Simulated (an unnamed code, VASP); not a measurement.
## Two plane-wave programs on Te2Mo

```
CELL_PARAMETERS angstrom
3.50388 0.00000 0.00000
-1.75194 3.03445 0.00000
0.00000 0.00000 24.76772
ATOMIC_POSITIONS crystal
Te 0.33333 0.66667 0.18169
Te 0.33333 0.66667 0.32841
Te 0.33333 0.66667 0.50323
Te 0.33333 0.66667 0.64995
Mo 0.66667 0.33333 0.25505
Mo 0.00000 0.00000 0.57659
```

Alike in both runs: task single point; functional PBE; dispersion D3(BJ); k mesh 9 × 9 × 1; occupations gaussian, width 0.05 eV; no spin polarisation.

```csv
,VASP,unnamed code
version,VASP 6.6.1,unnamed code
potentials or method,"VASP PAW PBE potentials, release 64 (Te, Mo_sv)","scalar-relativistic, plane waves, PAW"
plane-wave cutoff (eV),520,420
valence electrons in the cell,52,92
```

VASP gave:

| Quantity | Value |
| --- | --- |
| gap on the k mesh at the Fermi level (eV) | 1.19 |
| least direct gap on the mesh (eV) | 1.19 |
| rms of the force components (eV/Å) | 0.028 |

Task: Which values does the unnamed code return?

Result: gap on the k mesh at the Fermi level (eV): 1.19; least direct gap on the mesh (eV): 1.19; rms of the force components (eV/Å): 0.024.

VASP's potentials hold 52 valence electrons a cell and the unnamed code's 92, so a difference there can come from the potentials and not from the codes.

Neither program's run includes spin-orbit coupling.

Cost of the runs:

|  | VASP | unnamed code |
| --- | --- | --- |
| wall time | not given | 21 s |
| run on | 1 core | 2 threads |
| processor | Intel Xeon Platinum 8259CL (Skylake/Cascade Lake) | Arm Neoverse N1 |
| launch command | `mpirun -np 1 vasp_std > vasp.out` | `dft run input.yaml --threads 2 --pin off --max-ram 6144MiB --backend cpu --events-out ev --progress --plain --runs-dir out` |

Each run was timed once on a host shared with other jobs, which can slow it. A run may also have computed things that aren't shown. The unnamed code was a development build. These times show the scale of the cost.
